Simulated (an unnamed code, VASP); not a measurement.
One calculation of H2Se, two programs

File INCAR:

```
SYSTEM = H2Se
ALGO = Normal
EDIFF = 1E-6
EDIFFG = -0.01
ENCUT = 600
GGA = PE
IBRION = 2
ISIF = 3
ISMEAR = 0
LASPH = .TRUE.
LCHARG = .FALSE.
LREAL = .FALSE.
LWAVE = .FALSE.
NELM = 60
NSW = 100
PREC = Accurate
SIGMA = 0.1
```

File KPOINTS:

```
k-points
0
G
  18 18 8
  0 0 0
```

The input POSCAR:

```
H2Se
1.0
    2.6418368036      0.0000000000      0.0000000000
   -1.3209184018      2.2878977846      0.0000000000
    0.0000000000      0.0000000000      7.2037135861
H Se
2 1
Direct
    0.3333333333      0.6666666667      0.5000000000
    0.6666666667      0.3333333333      0.5000000000
    0.0000000000      0.0000000000      0.0000000000
```

Input for the unnamed code:

```yaml
crystal:
  lattice:
    - [2.6418368036, 0.0, 0.0]
    - [-1.3209184018, 2.2878977846, 0.0]
    - [0.0, 0.0, 7.2037135861]
  atoms:
    - { symbol: H, position: [0.3333333333, 0.6666666667, 0.5] }
    - { symbol: H, position: [0.6666666667, 0.3333333333, 0.5] }
    - { symbol: Se, position: [0.0, 0.0, 0.0] }
basis:
  ecutwfc: 420
kpoints:
  mp_grid: { grid: [18, 18, 8] }
hamiltonian:
  xc: pbe
scf:
  occupations: { method: gaussian, width: 0.1 }
output:
  forces: true
  stress: true
  eigenvalues: true
relax:
  adjacent_minimum: "off"
  f_tol: 0.01
  max_steps: 80
  cell: { stress_tol: 0.05 }
```

Alike in both runs: task relaxation of cell and atoms; functional PBE; k mesh 18 × 18 × 8; occupations gaussian, width 0.1 eV; no spin polarisation.

```csv
,VASP,unnamed code
version,VASP 6.6.1,unnamed code
potentials or method,"VASP PAW PBE potentials, release 64 (H, Se)","scalar-relativistic, plane waves, PAW"
plane-wave cutoff (eV),600,420
valence electrons in the cell,8,18
```

|  | VASP | unnamed code | unnamed code less VASP |
| --- | --- | --- | --- |
| gap on the k mesh at the Fermi level, each at its own relaxed structure (eV) | none | none | - |
| relaxed volume (Å³/atom) | 14.51 | 14.51 | 0.000 |
| relaxed length of the cell vector where the two differ most in proportion (Å) | 2.642 | 2.642 | 0.0000 |

A gap of «none» marks a metal or a gap that the smearing closes. VASP's potentials hold 8 valence electrons a cell and the unnamed code's 18, so a difference there can come from the potentials and not from the codes.

Noted on VASP's run: the relaxation stopped at its first step, so nothing moved.

Run times:

|  | unnamed code | VASP |
| --- | --- | --- |
| wall time | 5.3 s | not given |
| run on | 1 thread | 1 core |
| processor | AMD EPYC 9R45 (Zen 5) | Intel Xeon Platinum 8259CL (Skylake/Cascade Lake) |
| launch command | `dft run input.yaml --threads 1 --pin off --max-ram 2560MiB --backend cpu --events-out ev --progress --plain --runs-dir out` | `mpirun -np 1 vasp_std > vasp.out` |

Each run was timed once on a shared host, so it is rough. The unnamed code's time covers its whole relaxation, of 2 steps. The unnamed code was a development build.
